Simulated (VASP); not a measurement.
# CoSi8Ni3 (Pm-3m) in VASP: relaxation of cell and atoms with PBE

Aim: the relaxation of cell and atoms of CoSi8Ni3 with PBE.

Everything below comes from runs of VASP 6.6.1. Logs are shortened: lines on timing, memory, paths and dates and some standing lists are left out, and cuts for length are marked.

## Step 1: The cell of the first run

Symmetry: Pm-3m, No. 221, cubic system. The conventional cell has a = 5.410 Å, b = 5.410 Å, c = 5.410 Å, α = 90.00°, β = 90.00°, γ = 90.00°. Co (site symmetry m-3m) has 8 Si at 2.32 Å within 3.1 Å. Si (site symmetry 3m) has 1 Co at 2.32 Å and 3 Ni at 2.35 Å and 6 Si at 2.68 to 2.73 Å within 3.1 Å. Ni (site symmetry 4/mmm) has 8 Si at 2.35 Å within 3.1 Å.

## Step 2: Relaxation of cell and atoms, PBE

INCAR reads:

```
  PREC = Accurate
  ENCUT = 600
  EDIFF = 1E-7
  ISMEAR = 0
  SIGMA = 0.1
  LREAL = False
  LASPH = True
  NELM = 60
  ALGO = Normal
  ISIF = 3
  LWAVE = False
  LCHARG = False
  GGA = PE
  IBRION = 2
  NSW = 100
  EDIFFG = -0.01
```

KPOINTS reads:

```
Automatic mesh
0
Gamma
  8 8 8
```

POSCAR reads:

```
CoSi8Ni3
1.0
    5.4096442000      0.0000000000      0.0000000000
    0.0000000000      5.4096442000      0.0000000000
    0.0000000000      0.0000000000      5.4096442000
Co Si Ni
1 8 3
Direct
    0.5000000000      0.5000000000      0.5000000000
    0.7480230000      0.2519770000      0.2519770000
    0.2519770000      0.2519770000      0.7480230000
    0.7480230000      0.7480230000      0.7480230000
    0.2519770000      0.7480230000      0.2519770000
    0.2519770000      0.7480230000      0.7480230000
    0.7480230000      0.7480230000      0.2519770000
    0.2519770000      0.2519770000      0.2519770000
    0.7480230000      0.2519770000      0.7480230000
    0.5000000000      0.0000000000      0.0000000000
    0.0000000000      0.0000000000      0.5000000000
    0.0000000000      0.5000000000      0.0000000000
```

Potentials or basis: VASP PAW PBE potentials, release 64 (Co, Si, Ni).

Run with:

```sh
> cat potpaw_PBE.64/Co/POTCAR potpaw_PBE.64/Si/POTCAR potpaw_PBE.64/Ni/POTCAR > POTCAR
> mpirun -np 1 vasp_std > vasp.out
```

OUTCAR:

```text
PREC = Accurate
   ENCUT = 600
   EDIFF = 1E-7
   ISMEAR = 0
   LREAL = False
   LASPH = True
   NELM = 60
   ISIF = 3
   GGA = PE
   IBRION = 2
   NSW = 100
   EDIFFG = -0.01

 ion  position               nearest neighbor table
   1  0.500  0.500  0.500-   2 2.32   3 2.32   4 2.32   5 2.32   6 2.32   7 2.32   8 2.32   9 2.32

   2  0.748  0.252  0.252-   1 2.32  10 2.35  12 2.35  11 2.35   7 2.68   8 2.68   9 2.68   8 2.73
                             9 2.73   7 2.73
   3  0.252  0.252  0.748-   1 2.32  10 2.35  12 2.35  11 2.35   6 2.68   8 2.68   9 2.68   8 2.73
                             6 2.73   9 2.73
   4  0.748  0.748  0.748-   1 2.32  10 2.35  12 2.35  11 2.35   6 2.68   7 2.68   9 2.68   9 2.73
                             7 2.73   6 2.73
   5  0.252  0.748  0.252-   1 2.32  10 2.35  12 2.35  11 2.35   6 2.68   7 2.68   8 2.68   8 2.73
                             6 2.73   7 2.73
   6  0.252  0.748  0.748-   1 2.32  10 2.35  12 2.35  11 2.35   3 2.68   4 2.68   5 2.68   5 2.73
                             3 2.73   4 2.73
   7  0.748  0.748  0.252-   1 2.32  10 2.35  12 2.35  11 2.35   2 2.68   4 2.68   5 2.68   2 2.73
                             5 2.73   4 2.73
   8  0.252  0.252  0.252-   1 2.32  10 2.35  12 2.35  11 2.35   2 2.68   3 2.68   5 2.68   3 2.73
                             5 2.73   2 2.73
   9  0.748  0.252  0.748-   1 2.32  10 2.35  12 2.35  11 2.35   2 2.68   3 2.68   4 2.68   2 2.73
                             3 2.73   4 2.73
  10  0.500  0.000  0.000-   2 2.35   3 2.35   4 2.35   5 2.35   6 2.35   7 2.35   8 2.35   9 2.35

  11  0.000  0.000  0.500-   2 2.35   3 2.35   4 2.35   5 2.35   6 2.35   7 2.35   8 2.35   9 2.35

  12  0.000  0.500  0.000-   2 2.35   3 2.35   4 2.35   5 2.35   6 2.35   7 2.35   8 2.35   9 2.35

  LATTYP: Found a simple cubic cell.
 ALAT       =     5.4096442000

  Lattice vectors:

 A1 = (   5.4096442000,   0.0000000000,   0.0000000000)
 A2 = (   0.0000000000,   5.4096442000,   0.0000000000)
 A3 = (   0.0000000000,   0.0000000000,   5.4096442000)

Analysis of symmetry for initial positions (statically):
=====================================================================
 Subroutine PRICEL returns:
 Original cell was already a primitive cell.

 Routine SETGRP: Setting up the symmetry group for a
 simple cubic supercell.

 Subroutine GETGRP returns: Found 48 space group operations
 (whereof 48 operations were pure point group operations)
 out of a pool of 48 trial point group operations.

The static configuration has the point symmetry O_h .

Analysis of symmetry for dynamics (positions and initial velocities):
=====================================================================
 Subroutine PRICEL returns:
 Original cell was already a primitive cell.

 Routine SETGRP: Setting up the symmetry group for a
 simple cubic supercell.

 Subroutine GETGRP returns: Found 48 space group operations
 (whereof 48 operations were pure point group operations)
 out of a pool of 48 trial point group operations.

The dynamic configuration has the point symmetry O_h .

 Subroutine INISYM returns: Found 48 space group operations
 (whereof 48 operations are pure point group operations),
 and found     1 'primitive' translations

----------------------------------------------------------------------------------------

                                     Primitive cell

  volume of cell :     158.3092

  direct lattice vectors                    reciprocal lattice vectors
     5.409644200  0.000000000  0.000000000     0.184855041  0.000000000  0.000000000
     0.000000000  5.409644200  0.000000000     0.000000000  0.184855041  0.000000000
     0.000000000  0.000000000  5.409644200     0.000000000  0.000000000  0.184855041

  length of vectors
     5.409644200  5.409644200  5.409644200     0.184855041  0.184855041  0.184855041

  position of ions in fractional coordinates (direct lattice)
     0.500000000  0.500000000  0.500000000
     0.748023000  0.251977000  0.251977000
     0.251977000  0.251977000  0.748023000
     0.748023000  0.748023000  0.748023000
     0.251977000  0.748023000  0.251977000
     0.251977000  0.748023000  0.748023000
[... 31 lines left out ...]

  Cartesian coordinates                     Fractional coordinates (reciprocal lattice)
     0.023106880  0.000000000  0.000000000     0.125000000  0.000000000  0.000000000
     0.000000000  0.023106880  0.000000000     0.000000000  0.125000000  0.000000000
     0.000000000  0.000000000  0.023106880     0.000000000  0.000000000  0.125000000

  Length of vectors
     0.023106880  0.023106880  0.023106880

  Shift w.r.t. Gamma in fractional coordinates (k-lattice)
     0.000000000  0.000000000  0.000000000

 Subroutine IBZKPT returns following result:
 ===========================================

 Found     35 irreducible k-points:

 Following reciprocal coordinates:
            Coordinates               Weight
  0.000000  0.000000  0.000000      1.000000
  0.125000  0.000000  0.000000      6.000000
  0.250000  0.000000  0.000000      6.000000
  0.375000  0.000000  0.000000      6.000000
  0.500000  0.000000  0.000000      3.000000
  0.125000  0.125000  0.000000     12.000000
[... 16 lines left out ...]
  0.375000  0.375000  0.125000     24.000000
  0.500000  0.375000  0.125000     24.000000
 [... further k-points ...]
   k-points           NKPTS =     35   k-points in BZ     NKDIM =     35   number of bands    NBANDS=     42
   number of dos      NEDOS =    301   number of ions     NIONS =     12
   total plane-waves  NPLWV = 110592
   dimension x,y,z NGX =    48 NGY =   48 NGZ =   48
   dimension x,y,z NGXF=    96 NGYF=   96 NGZF=   96
   ions per type =               1   8   3
   NGX,Y,Z   is equivalent  to a cutoff of  14.75, 14.75, 14.75 a.u.
   NGXF,Y,Z  is equivalent  to a cutoff of  29.50, 29.50, 29.50 a.u.
 SYSTEM =  unknown system
   PREC   = accura    normal or accurate (medium, high low for compatibility)
   ISTART =      0    job   : 0-new  1-cont  2-samecut
   ICHARG =      2    charge: 1-file 2-atom 10-const
   ISPIN  =      1    spin polarized calculation?
   LNONCOLLINEAR =      F non collinear calculations
   LSORBIT =      F    spin-orbit coupling
   LASPH  =      T    aspherical Exc in radial PAW
   ENCUT  =  600.0 eV  44.10 Ry    6.64 a.u.  10.80 10.80 10.80*2*pi/ulx,y,z
   NELM   =     60;   NELMIN=  2; NELMDL= -5     # of ELM steps
   EDIFF  = 0.1E-06   stopping-criterion for ELM
   LREAL  =      F    real-space projection
   EDIFFG = -.1E-01   stopping-criterion for IOM
   NSW    =    100    number of steps for IOM
   IBRION =      2    ionic relax: 0-MD 1-quasi-New 2-CG
   NFREE  =      1    steps in history (QN), initial steepest desc. (CG)
   ISIF   =      3    stress and relaxation
   ISYM   =      2    0-nonsym 1-usesym 2-fastsym
   POTIM  = 0.5000    time-step for ionic-motion
   TEBEG  =    0.0;   TEEND  =   0.0 temperature during run
   PSTRESS=    0.0 pullay stress
   NELECT =      71.0000    total number of electrons
   NUPDOWN=      -1.0000    fix difference up-down
   EMIN   =  10.00;   EMAX   =-10.00  energy-range for DOS
   EFERMI =   0.00;   METHOD = LEGACY
   ISMEAR =     0;   SIGMA  =   0.10  broadening in eV -4-tet -1-fermi 0-gaus
   EFERMI_NEDOS =   21; number of points for ismear=-14 and -15
   IALGO  =     38    algorithm
   IMIX   =      4    mixing-type and parameters
     AMIX     =   0.40;   BMIX     =  1.00
     AMIX_MAG =   1.60;   BMIX_MAG =  1.00
  volume/ion in A,a.u.               =      13.19        89.03
  Fermi-wavevector in a.u.,A,eV,Ry     =   1.253119  2.368051 21.365320  1.570307
  Thomas-Fermi vector in A             =   2.386987
   LORBIT       =      0    0 simple, 1 ext, 2 COOP (PROOUT), +10 PAW based schemes
   GGA     = PE    functional components
   LHFCALC =     F    Hartree Fock is set to
   AEXX    =    0.0000 exact exchange contribution
   IVDW    =     0    specifies the selected vdW correction
   LEPSILON=     F    determine dielectric tensor
   LRPA    =     F    only Hartree local field effects (RPA)
 conjugate gradient relaxation of ions
 non-spin polarized calculation
 Gauss-broadening in eV      SIGMA  =   0.10
  energy-cutoff  :      600.00
  volume of cell :      158.31
 maximum number of plane-waves:      5304
 NGX is ok and might be reduce to    48
   NGX = 21   NGY = 21   NGZ = 21

 number of electron      71.0000017 magnetization

 Free energy of the ion-electron system (eV)
  ---------------------------------------------------
  ext. energy  EPLUGINS =         0.00000000
  ---------------------------------------------------
  free energy    TOTEN  =       -71.71570722 eV

  energy without entropy =      -71.69685208  energy(sigma->0) =      -71.70627965

 E-fermi :  10.3665     XC(G=0): -11.5859

 val. band max:       10.3238316069   @ k =   0.1250   0.0000   0.0000
 cond. band min:      10.3818562152   @ k =   0.5000   0.1250   0.0000
 fundamental gap:      0.0580246083
 Fermi energy:        10.3665344023

 k-point     1 :       0.0000    0.0000    0.0000
  band No.  band energies     occupation
      1      -3.3588      2.00000
      2       0.6172      2.00000
      3       0.6172      2.00000
      4       0.6172      2.00000
      5       2.4135      2.00000
      6       2.4135      2.00000
[... 1069 lines left out ...]
     41      12.5985      0.00000
     42      12.6002      0.00000

 [... further k-points ...]

------------------------ aborting loop because EDIFF is reached ----------------------------------------

  FORCE on cell =-STRESS in cart. coord.  units (eV):
  Direction    XX          YY          ZZ          XY          YZ          ZX
  --------------------------------------------------------------------------------------
  -------------------------------------------------------------------------------------
  Total       -0.0274227     -0.0274227     -0.0274227      0.0000000      0.0000000     -0.0000000
  in kB       -0.2775334     -0.2775334     -0.2775334      0.0000000      0.0000000     -0.0000000
  external PRESSURE =      -0.2775334 kB  Pullay stress =       0.0000000 kB

 VOLUME and BASIS-vectors are now :
 -----------------------------------------------------------------------------
  energy-cutoff  :      600.00
  volume of cell :      158.31
      direct lattice vectors                 reciprocal lattice vectors
     5.409644200  0.000000000  0.000000000     0.184855041  0.000000000  0.000000000
     0.000000000  5.409644200  0.000000000     0.000000000  0.184855041  0.000000000
     0.000000000  0.000000000  5.409644200     0.000000000  0.000000000  0.184855041

 POSITION                                       TOTAL-FORCE (eV/Angst)
 -----------------------------------------------------------------------------------
      2.70482      2.70482      2.70482        -0.000000      0.000000      0.000000
      4.04654      1.36311      1.36311         0.001135     -0.001135     -0.001135
      1.36311      1.36311      4.04654        -0.001135     -0.001135      0.001135
      4.04654      4.04654      4.04654         0.001135      0.001135      0.001135
      1.36311      4.04654      1.36311        -0.001135      0.001135     -0.001135
      1.36311      4.04654      4.04654        -0.001135      0.001135      0.001135
      4.04654      4.04654      1.36311         0.001135      0.001135     -0.001135
      1.36311      1.36311      1.36311        -0.001135     -0.001135     -0.001135
      4.04654      1.36311      4.04654         0.001135     -0.001135      0.001135
      2.70482      0.00000      0.00000        -0.000000      0.000000      0.000000
      0.00000      0.00000      2.70482        -0.000000      0.000000      0.000000
      0.00000      2.70482      0.00000        -0.000000      0.000000      0.000000
 -----------------------------------------------------------------------------------
    total drift:                                0.000000      0.000000      0.000000

  FREE ENERGIE OF THE ION-ELECTRON SYSTEM (eV)
  ---------------------------------------------------
  free  energy   TOTEN  =       -71.7157072234 eV

  energy  without entropy=      -71.6968520828  energy(sigma->0) =      -71.70627965

 reached required accuracy - stopping structural energy minimisation
```

It took 11 min on 1 thread of Intel Xeon 8259CL, shared host; peak memory 0.48 GiB.

Results:

```yaml
Free_energy: -71.7157 eV
Pressure_after_relaxing: 0.0 GPa
Band_gap_on_the_k_mesh: zero (an odd number of electrons rules out a gap without spin polarisation)
```

Final structure:
```yaml
crystal:
  lattice:
    - [5.40964, 0.00000, 0.00000]
    - [0.00000, 5.40964, 0.00000]
    - [0.00000, 0.00000, 5.40964]
  atoms:
    - { symbol: Co, position: [0.50000, 0.50000, 0.50000] }
    - { symbol: Si, position: [0.74802, 0.25198, 0.25198] }
    - { symbol: Si, position: [0.25198, 0.25198, 0.74802] }
    - { symbol: Si, position: [0.74802, 0.74802, 0.74802] }
    - { symbol: Si, position: [0.25198, 0.74802, 0.25198] }
    - { symbol: Si, position: [0.25198, 0.74802, 0.74802] }
    - { symbol: Si, position: [0.74802, 0.74802, 0.25198] }
    - { symbol: Si, position: [0.25198, 0.25198, 0.25198] }
    - { symbol: Si, position: [0.74802, 0.25198, 0.74802] }
    - { symbol: Ni, position: [0.50000, 0.00000, 0.00000] }
    - { symbol: Ni, position: [0.00000, 0.00000, 0.50000] }
    - { symbol: Ni, position: [0.00000, 0.50000, 0.00000] }
```

Caveat: the run has no spin polarisation.

The gap in the log of VASP goes by the Fermi energy; the results here count the filled bands.